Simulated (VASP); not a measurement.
# K in VASP: single point with PBE

Aim: the single point of K with PBE.

Everything below comes from runs of VASP 6.6.1. Logs are shortened: lines on timing, memory, paths and dates and some standing lists are left out, and cuts for length are marked.

## Step 1: The cell of the first run

The cell holds a sublattice, 1 atom: a = 6.655 Å, b = 6.655 Å, c = 6.655 Å, α = 60.00°, β = 60.00°, γ = 60.00°.

## Step 2: Single point, PBE

The input, INCAR:

```
SYSTEM = K
  PREC = Accurate
  ENCUT = 400
  EDIFF = 1E-6
  ISMEAR = 0
  SIGMA = 0.1
  LREAL = .FALSE.
  LASPH = .TRUE.
  NELM = 120
  ALGO = Normal
  ISIF = 2
  LWAVE = .FALSE.
  LCHARG = .FALSE.
  GGA = PE
  NBANDS = 10
  GGA_COMPAT = .FALSE.
```

The input, KPOINTS:

```
regular mesh
0
G
  6 6 6
  0 0 0
```

The input, POSCAR:

```
K
1.0
    0.0000000000      4.7055720000      4.7055720000
    4.7055720000      0.0000000000      4.7055720000
    4.7055720000      4.7055720000      0.0000000000
K
1
Direct
    0.5000000000      0.5000000000      0.5000000000
```

Potentials or basis: VASP PAW PBE potentials, release 64 (K_sv).

Started as:

```
$ cat potpaw_PBE.64/K_sv/POTCAR > POTCAR
$ mpirun -np 1 vasp_std > vasp.out
```

OUTCAR:

```text
SYSTEM = K
   PREC = Accurate
   ENCUT = 400
   EDIFF = 1E-6
   ISMEAR = 0
   LREAL = .FALSE.
   LASPH = .TRUE.
   NELM = 120
   ISIF = 2
   GGA = PE

 ion  position               nearest neighbor table
   1  0.500  0.500  0.500-

  LATTYP: Found a face centered cubic cell.
 ALAT       =     9.4111440000

  Lattice vectors:

 A1 = (   0.0000000000,   4.7055720000,   4.7055720000)
 A2 = (   4.7055720000,   0.0000000000,   4.7055720000)
 A3 = (   4.7055720000,   4.7055720000,   0.0000000000)

Analysis of symmetry for initial positions (statically):
=====================================================================
 Subroutine PRICEL returns:
 Original cell was already a primitive cell.

 Routine SETGRP: Setting up the symmetry group for a
 face centered cubic supercell.

 Subroutine GETGRP returns: Found 48 space group operations
[... 9 lines left out ...]

 Routine SETGRP: Setting up the symmetry group for a
 face centered cubic supercell.

 Subroutine GETGRP returns: Found 48 space group operations
[... 11 lines left out ...]
                                     Primitive cell

  volume of cell :     208.3854

  direct lattice vectors                    reciprocal lattice vectors
     0.000000000  4.705572000  4.705572000    -0.106257008  0.106257008  0.106257008
     4.705572000  0.000000000  4.705572000     0.106257008 -0.106257008  0.106257008
     4.705572000  4.705572000  0.000000000     0.106257008  0.106257008 -0.106257008

  length of vectors
     6.654683741  6.654683741  6.654683741     0.184042536  0.184042536  0.184042536

  position of ions in fractional coordinates (direct lattice)
     0.500000000  0.500000000  0.500000000

  ion indices of the primitive-cell ions
   primitive index   ion index
                 1           1

----------------------------------------------------------------------------------------

 KPOINTS: regular mesh

Automatic generation of k-mesh.
 Grid dimensions read from file:
 generate k-points for:    6    6    6

 Generating k-lattice:

  Cartesian coordinates                     Fractional coordinates (reciprocal lattice)
    -0.017709501  0.017709501  0.017709501     0.166666667  0.000000000  0.000000000
     0.017709501 -0.017709501  0.017709501     0.000000000  0.166666667  0.000000000
     0.017709501  0.017709501 -0.017709501     0.000000000  0.000000000  0.166666667

  Length of vectors
     0.030673756  0.030673756  0.030673756

  Shift w.r.t. Gamma in fractional coordinates (k-lattice)
     0.000000000  0.000000000  0.000000000

 Subroutine IBZKPT returns following result:
 ===========================================

 Found     16 irreducible k-points:

 Following reciprocal coordinates:
            Coordinates               Weight
  0.000000  0.000000  0.000000      1.000000
  0.166667  0.000000  0.000000      8.000000
  0.333333  0.000000  0.000000      8.000000
  0.500000  0.000000  0.000000      4.000000
  0.166667  0.166667  0.000000      6.000000
  0.333333  0.166667  0.000000     24.000000
  0.500000  0.166667  0.000000     24.000000
 -0.333333  0.166667  0.000000     24.000000
 -0.166667  0.166667  0.000000     12.000000
  0.333333  0.333333  0.000000      6.000000
  0.500000  0.333333  0.000000     24.000000
 -0.333333  0.333333  0.000000     12.000000
  0.500000  0.500000  0.000000      3.000000
  0.500000  0.333333  0.166667     24.000000
 -0.333333  0.333333  0.166667     24.000000
 -0.333333  0.500000  0.166667     12.000000
   k-points           NKPTS =     16   k-points in BZ     NKDIM =     16   number of bands    NBANDS=     10
   number of dos      NEDOS =    301   number of ions     NIONS =      1
   total plane-waves  NPLWV = 110592
   dimension x,y,z NGX =    48 NGY =   48 NGZ =   48
   dimension x,y,z NGXF=    96 NGYF=   96 NGZF=   96
   ions per type =               1
   NGX,Y,Z   is equivalent  to a cutoff of  11.99, 11.99, 11.99 a.u.
   NGXF,Y,Z  is equivalent  to a cutoff of  23.98, 23.98, 23.98 a.u.
 SYSTEM =  K
   PREC   = accura    normal or accurate (medium, high low for compatibility)
   ISTART =      0    job   : 0-new  1-cont  2-samecut
   ICHARG =      2    charge: 1-file 2-atom 10-const
   ISPIN  =      1    spin polarized calculation?
   LNONCOLLINEAR =      F non collinear calculations
   LSORBIT =      F    spin-orbit coupling
   LASPH  =      T    aspherical Exc in radial PAW
   ENCUT  =  400.0 eV  29.40 Ry    5.42 a.u.  10.85 10.85 10.85*2*pi/ulx,y,z
   NELM   =    120;   NELMIN=  2; NELMDL= -5     # of ELM steps
   EDIFF  = 0.1E-05   stopping-criterion for ELM
   LREAL  =      F    real-space projection
   EDIFFG = 0.1E-04   stopping-criterion for IOM
   NSW    =      0    number of steps for IOM
   IBRION =     -1    ionic relax: 0-MD 1-quasi-New 2-CG
   NFREE  =      0    steps in history (QN), initial steepest desc. (CG)
   ISIF   =      2    stress and relaxation
   ISYM   =      2    0-nonsym 1-usesym 2-fastsym
   POTIM  = 0.5000    time-step for ionic-motion
   TEBEG  =    0.0;   TEEND  =   0.0 temperature during run
   PSTRESS=    0.0 pullay stress
   NELECT =       9.0000    total number of electrons
   NUPDOWN=      -1.0000    fix difference up-down
   EMIN   =  10.00;   EMAX   =-10.00  energy-range for DOS
   EFERMI =   0.00;   METHOD = LEGACY
   ISMEAR =     0;   SIGMA  =   0.10  broadening in eV -4-tet -1-fermi 0-gaus
   EFERMI_NEDOS =   21; number of points for ismear=-14 and -15
   IALGO  =     38    algorithm
   IMIX   =      4    mixing-type and parameters
     AMIX     =   0.40;   BMIX     =  1.00
     AMIX_MAG =   1.60;   BMIX_MAG =  1.00
  volume/ion in A,a.u.               =     208.39      1406.25
  Fermi-wavevector in a.u.,A,eV,Ry     =   0.574381  1.085422  4.488743  0.329913
  Thomas-Fermi vector in A             =   1.616046
   LORBIT       =      0    0 simple, 1 ext, 2 COOP (PROOUT), +10 PAW based schemes
   GGA     = PE    functional components
   LHFCALC =     F    Hartree Fock is set to
   AEXX    =    0.0000 exact exchange contribution
   IVDW    =     0    specifies the selected vdW correction
   LEPSILON=     F    determine dielectric tensor
   LRPA    =     F    only Hartree local field effects (RPA)
 non-spin polarized calculation
 Gauss-broadening in eV      SIGMA  =   0.10
  energy-cutoff  :      400.00
  volume of cell :      208.39
 maximum number of plane-waves:      3812
 NGX is ok and might be reduce to    48
   NGX = 21   NGY = 21   NGZ = 21

 number of electron       9.0000000 magnetization

 Free energy of the ion-electron system (eV)
  ---------------------------------------------------
  ext. energy  EPLUGINS =         0.00000000
  ---------------------------------------------------
  free energy    TOTEN  =        -0.56558844 eV

  energy without entropy =       -0.55651670  energy(sigma->0) =       -0.56105257

 E-fermi :  -1.4595     XC(G=0):  -3.6618

 val. band max:       -1.5128410292   @ k =   0.5000   0.3333   0.1667
 cond. band min:      -1.3542281994   @ k =   0.5000   0.0000   0.0000
 fundamental gap:      0.1586128298
 Fermi energy:        -1.4595024020

 k-point     1 :       0.0000    0.0000    0.0000
  band No.  band energies     occupation
      1     -34.4650      2.00000
      2     -17.9238      2.00000
      3     -17.9238      2.00000
      4     -17.9238      2.00000
      5      -2.4770      2.00000
      6       1.6123      0.00000
      7       1.6123      0.00000
      8       1.6123      0.00000
      9       2.3047      0.00000
     10       2.3048      0.00000

 k-point     2 :       0.1667    0.0000    0.0000
  band No.  band energies     occupation
      1     -34.4650      2.00000
      2     -17.9240      2.00000
      3     -17.9238      2.00000
      4     -17.9238      2.00000
      5      -2.3295      2.00000
      6       0.9242      0.00000
      7       1.5945      0.00000
      8       1.5945      0.00000
      9       2.1638      0.00000
     10       2.1777      0.00000

 k-point     3 :       0.3333    0.0000    0.0000
  band No.  band energies     occupation
      1     -34.4650      2.00000
      2     -17.9243      2.00000
      3     -17.9239      2.00000
      4     -17.9239      2.00000
      5      -1.8967      2.00000
      6      -0.1619      0.00000
      7       1.5350      0.00000
      8       1.5350      0.00000
      9       1.8621      0.00000
     10       2.0890      0.00000

 k-point     4 :       0.5000    0.0000    0.0000
  band No.  band energies     occupation
      1     -34.4650      2.00000
      2     -17.9245      2.00000
      3     -17.9239      2.00000
      4     -17.9239      2.00000
      5      -1.3542      0.13654
      6      -0.9461      0.00000
      7       1.4962      0.00000
      8       1.4962      0.00000
      9       1.7848      0.00000
     10       2.0831      0.00000

 k-point     5 :       0.1667    0.1667    0.0000
  band No.  band energies     occupation
      1     -34.4650      2.00000
      2     -17.9239      2.00000
      3     -17.9238      2.00000
      4     -17.9238      2.00000
      5      -2.2802      2.00000
      6       1.2074      0.00000
      7       1.3769      0.00000
      8       1.3769      0.00000
      9       1.7248      0.00000
     10       1.9051      0.00000

 k-point     6 :       0.3333    0.1667    0.0000
  band No.  band energies     occupation
      1     -34.4650      2.00000
      2     -17.9242      2.00000
      3     -17.9239      2.00000
      4     -17.9239      2.00000
      5      -1.9408      2.00000
      6       0.3025      0.00000
      7       1.2242      0.00000
      8       1.2645      0.00000
      9       1.2702      0.00000
     10       2.0602      0.00000

 k-point     7 :       0.5000    0.1667    0.0000
  band No.  band energies     occupation
      1     -34.4650      2.00000
      2     -17.9244      2.00000
      3     -17.9240      2.00000
      4     -17.9239      2.00000
      5      -1.3542      0.13641
      6      -0.6734      0.00000
      7       0.8349      0.00000
      8       1.2688      0.00000
      9       1.2904      0.00000
     10       2.3410      0.00000

 k-point     8 :      -0.3333    0.1667    0.0000
  band No.  band energies     occupation
      1     -34.4650      2.00000
      2     -17.9244      2.00000
      3     -17.9240      2.00000
      4     -17.9239      2.00000
      5      -1.5680      1.87490
      6      -0.3791      0.00000
      7       0.6388      0.00000
      8       1.4717      0.00000
      9       1.5462      0.00000
     10       2.1459      0.00000

 k-point     9 :      -0.1667    0.1667    0.0000
  band No.  band energies     occupation
      1     -34.4650      2.00000
      2     -17.9241      2.00000
      3     -17.9239      2.00000
      4     -17.9238      2.00000
      5      -2.0860      2.00000
      6       0.6017      0.00000
      7       0.7592      0.00000
      8       1.7924      0.00000
      9       1.8754      0.00000
     10       1.9873      0.00000

 k-point    10 :       0.3333    0.3333    0.0000
  band No.  band energies     occupation
      1     -34.4650      2.00000
      2     -17.9243      2.00000
      3     -17.9240      2.00000
      4     -17.9240      2.00000
      5      -1.6982      1.99926
      6       0.5098      0.00000
      7       0.7561      0.00000
      8       1.0821      0.00000
      9       1.0821      0.00000
     10       1.1519      0.00000

 k-point    11 :       0.5000    0.3333    0.0000
  band No.  band energies     occupation
      1     -34.4650      2.00000
      2     -17.9244      2.00000
      3     -17.9241      2.00000
      4     -17.9240      2.00000
      5      -1.1848      0.00010
      6      -0.1155      0.00000
      7       0.0314      0.00000
      8       0.8795      0.00000
      9       1.0572      0.00000
     10       1.8856      0.00000

 k-point    12 :      -0.3333    0.3333    0.0000
  band No.  band energies     occupation
      1     -34.4650      2.00000
      2     -17.9243      2.00000
      3     -17.9243      2.00000
      4     -17.9240      2.00000
      5      -0.9900      0.00000
      6      -0.3416      0.00000
      7      -0.3167      0.00000
      8       1.0985      0.00000
      9       1.1993      0.00000
     10       2.4934      0.00000

 k-point    13 :       0.5000    0.5000    0.0000
  band No.  band energies     occupation
      1     -34.4650      2.00000
      2     -17.9245      2.00000
      3     -17.9241      2.00000
      4     -17.9241      2.00000
      5      -0.8560      0.00000
      6      -0.6335      0.00000
      7       0.5937      0.00000
      8       0.9242      0.00000
      9       0.9724      0.00000
     10       0.9724      0.00000

 k-point    14 :       0.5000    0.3333    0.1667
  band No.  band energies     occupation
      1     -34.4650      2.00000
      2     -17.9243      2.00000
      3     -17.9241      2.00000
      4     -17.9240      2.00000
      5      -1.5128      1.54934
      6       0.1488      0.00000
      7       0.2070      0.00000
      8       0.6817      0.00000
      9       1.8485      0.00000
     10       1.9912      0.00000

 k-point    15 :      -0.3333    0.3333    0.1667
  band No.  band energies     occupation
      1     -34.4650      2.00000
      2     -17.9243      2.00000
      3     -17.9242      2.00000
      4     -17.9240      2.00000
      5      -0.9540      0.00000
      6      -0.6184      0.00000
      7       0.2536      0.00000
      8       0.3595      0.00000
      9       1.8905      0.00000
     10       2.2059      0.00000

 k-point    16 :      -0.3333    0.5000    0.1667
  band No.  band energies     occupation
      1     -34.4650      2.00000
      2     -17.9244      2.00000
      3     -17.9242      2.00000
      4     -17.9241      2.00000
      5      -0.6913      0.00000
      6      -0.4748      0.00000
      7      -0.0068      0.00000
      8       0.0635      0.00000
      9       1.7692      0.00000
     10       1.9953      0.00000

------------------------ aborting loop because EDIFF is reached ----------------------------------------

  FORCE on cell =-STRESS in cart. coord.  units (eV):
  Direction    XX          YY          ZZ          XY          YZ          ZX
  --------------------------------------------------------------------------------------
  -------------------------------------------------------------------------------------
  Total       -0.6359958     -0.6359958     -0.6359958     -0.0000000      0.0000000      0.0000000
  in kB       -4.8898729     -4.8898729     -4.8898729     -0.0000000      0.0000000      0.0000000
  external PRESSURE =      -4.8898729 kB  Pullay stress =       0.0000000 kB

 VOLUME and BASIS-vectors are now :
 -----------------------------------------------------------------------------
  energy-cutoff  :      400.00
  volume of cell :      208.39
      direct lattice vectors                 reciprocal lattice vectors
     0.000000000  4.705572000  4.705572000    -0.106257008  0.106257008  0.106257008
     4.705572000  0.000000000  4.705572000     0.106257008 -0.106257008  0.106257008
     4.705572000  4.705572000  0.000000000     0.106257008  0.106257008 -0.106257008

 POSITION                                       TOTAL-FORCE (eV/Angst)
 -----------------------------------------------------------------------------------
      4.70557      4.70557      4.70557         0.000000      0.000000      0.000000
 -----------------------------------------------------------------------------------
    total drift:                               -0.000000     -0.000000     -0.000000

  FREE ENERGIE OF THE ION-ELECTRON SYSTEM (eV)
  ---------------------------------------------------
  free  energy   TOTEN  =        -0.5655884431 eV

  energy  without entropy=       -0.5565167009  energy(sigma->0) =       -0.56105257
```

It took 13 s on 1 thread of Intel Xeon 6975P-C (Granite Rapids), shared host; peak memory 0.29 GiB.

What came out:

```yaml
Free_energy: -0.5656 eV
Pressure: -0.5 GPa
```
